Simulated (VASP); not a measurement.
**Si3As2: single point with PBE**

The system is Si3As2.

```
CELL_PARAMETERS angstrom
1.82491 1.05361 8.05387
-1.82491 1.05361 8.05387
0.00000 -2.10722 8.05387
ATOMIC_POSITIONS crystal
Si 0.39864 0.39864 0.39864
Si 0.60136 0.60136 0.60136
Si 0.00000 0.00000 0.00000
As 0.78415 0.78415 0.78415
As 0.21585 0.21585 0.21585
```

```
Program             : VASP 6.6.1
Task                : single point
Functional          : PBE
Potentials or basis : VASP PAW PBE potentials, release 64 (Si, As)
Cutoff              : 500 eV
k mesh              : 6 × 6 × 6
Occupations         : gaussian, width 0.1 eV
Spin                : no spin polarisation
```

```
Pressure               : -0.2 GPa
Largest force          : 0.132 eV/Å
Band gap on the k mesh : zero (bands 11 and 12 overlap by 1.44 eV)
```

Forces in eV/Å, atoms in the order of the input:
```
Si   0.000  0.000 -0.018
Si   0.000  0.000  0.018
Si   0.000  0.000  0.000
As   0.000  0.000  0.132
As   0.000  0.000 -0.132
```

Stress tensor (GPa, compression positive):
```
-0.51  0.00  0.00
 0.00 -0.51  0.00
 0.00  0.00  0.30
```

Levels at points of the mesh, in eV from the Fermi level:
```
           k point  band 9  band 10  band 11  band 12  band 13  band 14
(0.00, 0.00, 0.00)   -0.37     0.75     0.75     1.78     2.06     2.17
(0.50, 0.00, 0.00)   -2.47    -2.00    -1.61    -0.56     0.86     1.97
(0.50, 0.50, 0.00)   -3.15    -2.01    -0.20     0.06     0.07     2.27
(0.50, 0.50, 0.50)   -0.55    -0.55     0.61     0.61     2.28     2.73
```

Wall time 5.3 min on 1 thread of Intel(R) Xeon(R) Processor (Emerald Rapids) (shared host), peak memory 0.54 GiB.
